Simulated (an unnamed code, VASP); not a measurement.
## Pt in VASP and in the unnamed code

INCAR

```
  ALGO = Normal
  EDIFF = 1E-6
  ENCUT = 520
  ISIF = 2
  ISMEAR = 1
  LASPH = T
  LCHARG = F
  LREAL = F
  LWAVE = F
  NBANDS = 11
  NELM = 100
  PREC = Accurate
  SIGMA = 0.6
```

KPOINTS

```
k-points
0
Gamma
  14 14 14
```

The input POSCAR:

```
Pt
1.0
    0.0000000000      1.9474302061      1.9474302061
    1.9474302061      0.0000000000      1.9474302061
    1.9474302061      1.9474302061      0.0000000000
Pt
1
Direct
    0.0000000000      0.0000000000      0.0000000000
```

Input for the unnamed code:

```yaml
crystal:
  lattice:
    - [0.0, 1.9474302061, 1.9474302061]
    - [1.9474302061, 0.0, 1.9474302061]
    - [1.9474302061, 1.9474302061, 0.0]
  atoms:
    - { symbol: Pt, position: [0.0, 0.0, 0.0] }
hamiltonian:
  xc: lda
  pseudopotentials:
    kind: paw
    paw:
      Pt: "pseudopotentials/Pt.paw"
basis:
  ecutwfc: 420
  fft_grid_basis: typed
kpoints:
  mp_grid: { grid: [14, 14, 14], shift: [0, 0, 0] }
magnetization:
  spin_polarized: false
scf:
  occupations: { method: cold, width: 0.6 }
  lower_state_search: "off"
output:
  stress: true
  write_density: true
  write_potential: true
  elf: true
  volumetric_format: npy
```

Alike in both runs: task single point; functional LDA; k mesh 14 × 14 × 14; no spin polarisation.

|  | VASP | unnamed code |
| --- | --- | --- |
| version | VASP 6.6.1 | unnamed code |
| potentials or method | VASP PAW LDA potentials, release 64 (Pt), cutoff 520 eV | plane waves (420 eV) with PAW, scalar-relativistic |
| occupations | methfessel-paxton of order 1, width 0.6 eV | cold, width 0.6 eV |
| valence electrons in the cell | 10 | 18 |

The unnamed code gave:

| Quantity | Value |
| --- | --- |
| pressure (GPa) | -0.4 |

Estimate VASP's values.

pressure (GPa): 0.7.

LDA's correlation is that of Perdew and Zunger in VASP and of Perdew and Wang (1992) in the unnamed code. VASP's potentials hold 10 valence electrons a cell and the unnamed code's 18, so a difference there can come from the potentials and not from the codes.

Spin-orbit coupling is off throughout.

Cost of the runs:

- unnamed code: 0.84 s of wall time on 2 threads of an Arm Neoverse V2, started by `dft run input.yaml --threads 2 --pin off --max-ram 5120MiB --backend cpu --events-out ev --progress --plain --runs-dir out`.

Each run was timed once on a shared host, so it is rough. A time includes anything else that the run computed. The unnamed code was a development build.
